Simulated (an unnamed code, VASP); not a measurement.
## Two plane-wave programs on Mg5SiN2

```xyz
8
Lattice="3.8811 0.0000 0.0000 -1.9406 3.3612 0.0000 0.0000 0.0000 10.0348" Properties=species:S:1:pos:R:3 pbc="T T T"
Mg    0.0000    2.2408    5.3705
Mg    0.0000    2.2408    1.2811
Mg    1.9406    1.1204    8.8992
Mg    0.0000    0.0000    3.2112
Mg    0.0000    0.0000    7.1731
Si    0.0000    0.0000    0.0155
N     0.0000    2.2408    3.3548
N     1.9406    1.1204    6.6193
```

Change from the starting cell: built by hand: vacancy-ordered antifluorite, (111) Si-N-N layers (P3m1, No. 156).

Alike in both runs: functional PBE; k mesh 12 × 12 × 4; occupations gaussian, width 0.1 eV; no spin polarisation.

The unnamed code relaxed the structure, and its values are those at the end. VASP's run is a single point on that final structure, the one shown.

|  | VASP | unnamed code |
| --- | --- | --- |
| version | VASP 6.6.1 | unnamed code |
| potentials or method | VASP PAW PBE potentials, release 64 (Mg, Si, N) | scalar-relativistic, plane waves, PAW |
| plane-wave cutoff (eV) | 520 | 420 |
| valence electrons in the cell | 24 | 64 |

The unnamed code gave:

- gap on the k mesh at the Fermi level (eV): none
- pressure (GPa): 0.0
- rms of the force components (eV/Å): 0.001

Question: What did VASP give for the same quantities?

Answer: gap on the k mesh at the Fermi level (eV): none; pressure (GPa): -0.2; rms of the force components (eV/Å): 0.004.

A gap of «none» marks a metal or a gap that the smearing closes. VASP's potentials hold 24 valence electrons a cell and the unnamed code's 64, so a difference there can come from the potentials and not from the codes.

Cost of the runs:

- unnamed code: 129 s of wall time on 1 thread of an Intel Xeon Platinum 8259CL (Skylake/Cascade Lake), started by `dft run input.yaml --threads 1 --pin off --max-ram 2560MiB --backend cpu --events-out ev --progress --plain --runs-dir out`.

Each time is that of a single run on a shared host, so it is rough. The unnamed code's time covers its whole relaxation, of 5 steps. The unnamed code was a development build.
